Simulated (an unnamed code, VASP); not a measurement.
## Al in VASP and in the unnamed code

Contents of INCAR:

```
SYSTEM = Al
PREC     = Accurate       ! precision mode
ENCUT    = 520            ! plane-wave cutoff, eV
EDIFF    = 1E-6           ! SCF threshold, eV
ISMEAR   = 0              ! smearing method
SIGMA    = 0.15           ! smearing width, eV
LREAL    = .FALSE.        ! projectors in reciprocal space
LASPH    = .TRUE.         ! aspherical terms in the spheres
NELM     = 100            ! most SCF steps
ALGO     = Fast           ! electronic algorithm
ISIF     = 2              ! what is computed and relaxed
LWAVE    = .FALSE.        ! write WAVECAR
LCHARG   = .FALSE.        ! write CHGCAR
GGA      = PS             ! functional
NBANDS   = 8              ! bands
```

The input KPOINTS:

```
Automatic mesh
0
G
  20 20 20
  0 0 0
```

POSCAR

```
Al
1.0
   -1.6150869704      1.6150869704      1.5912186900
    1.6150869704     -1.6150869704      1.5912186900
    1.6150869704      1.6150869704     -1.5912186900
Al
1
Direct
    0.0000000000      0.0000000000      0.0000000000
```

Input for the unnamed code:

```yaml
crystal:
  lattice:
    - [-1.6150869704, 1.6150869704, 1.59121869]
    - [1.6150869704, -1.6150869704, 1.59121869]
    - [1.6150869704, 1.6150869704, -1.59121869]
  atoms:
    - { symbol: Al, position: [0.0, 0.0, 0.0] }
basis:
  ecutwfc: 420
kpoints:
  mp_grid: { grid: [20, 20, 20] }
hamiltonian:
  xc: pbesol
scf:
  occupations: { method: gaussian, width: 0.15 }
output:
  forces: true
  stress: true
  eigenvalues: true
```

Change from the starting cell: strain +0.015 along x and y, +0.000 along z, atoms carried along.

Alike in both runs: task single point; functional PBEsol; k mesh 20 × 20 × 20; occupations gaussian, width 0.15 eV; no spin polarisation.

```csv
,VASP,unnamed code
version,VASP 6.6.1,unnamed code
potentials or method,"VASP PAW PBE potentials, release 64 (Al)","scalar-relativistic, plane waves, PAW"
plane-wave cutoff (eV),520,420
valence electrons in the cell,3,3
```

VASP gave:

```
gap on the k mesh at the Fermi level (eV)                     : none
pressure (GPa)                                                : -0.1
traceless stress, the component that is largest in VASP (GPa) : -0.38
```

Problem. What did the unnamed code give for the same quantities?

Solution. gap on the k mesh at the Fermi level (eV): none; pressure (GPa): -0.1; traceless stress, the component that is largest in VASP (GPa): -0.37.

VASP's potentials were made for PBE, not for PBEsol. A gap of «none» marks a metal or a gap that the smearing closes. With one functional, cell and mesh, what is left measures potentials, basis and numerics.

How long it took:

|  | VASP | unnamed code |
| --- | --- | --- |
| wall time | not given | 2.5 s |
| run on | 1 core | 1 thread |
| processor | Intel Xeon 8259CL | Intel Xeon Platinum 8488C (Sapphire Rapids) |
| launch command | `mpirun -np 1 vasp_std > vasp.out` | `dft run input.yaml --threads 1 --pin off --max-ram 2560MiB --backend cpu --events-out ev --progress --plain --runs-dir out` |

Each run was timed once on a shared host, so it is rough. A run may also have computed things that aren't shown. The unnamed code was a development build. These times show the scale of the cost.
